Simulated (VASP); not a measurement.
Input of a VASP 6.6.1 run:

Contents of POSCAR:

```
AgCl
1.0
    0.0000000000      2.7350000000      2.7350000000
    2.7350000000      0.0000000000      2.7350000000
    2.7350000000      2.7350000000      0.0000000000
Ag Cl
1 1
Direct
    0.0000000000      0.0000000000      0.0000000000
    0.5000000000      0.5000000000      0.5000000000
```

File INCAR.step1:

```
ALGO = Normal
EDIFF = 1E-5
ENCUT = 520
GGA = PE
ISIF = 2
ISMEAR = -1
LASPH = T
LCHARG = F
LREAL = F
LWAVE = T
NBANDS = 16
NELM = 60
PREC = Accurate
SIGMA = 0.05
```

File INCAR.step2:

```
AEXX = 0.25
ALGO = Normal
EDIFF = 1E-6
ENCUT = 520
GGA = PE
ISIF = 2
ISMEAR = -1
ISTART = 1
LASPH = T
LCHARG = F
LHFCALC = T
LREAL = F
LWAVE = F
NBANDS = 16
NELM = 60
PREC = Accurate
PRECFOCK = Normal
SIGMA = 0.05
```

KPOINTS

```
k-points
0
Gamma
  6 6 6
```

Potentials or basis: VASP PAW PBE potentials, release 64 (Ag, Cl).

Run with:

```bash
$ cat potpaw_PBE.64/Ag/POTCAR potpaw_PBE.64/Cl/POTCAR > POTCAR
$ cp INCAR.step1 INCAR
$ mpirun -np 1 vasp_std > vasp.out
$ cp INCAR.step2 INCAR
$ mpirun -np 1 vasp_std > vasp.out
```

(1) What does it give for the band gap on the k mesh?

(2) Estimate the pressure.

Results:

(1) 3.08 eV (least direct gap 5.52 eV).

(2) 3.3 GPa.

Caveat: the cell stands under pressure; the PAW data sets were made with another functional, which shifts forces and pressure a little.

The PBE0 single point behind this (2 atoms in its input) took 96 min (wall time) on one MPI rank of Intel Xeon 8259CL. The host was shared with other jobs.
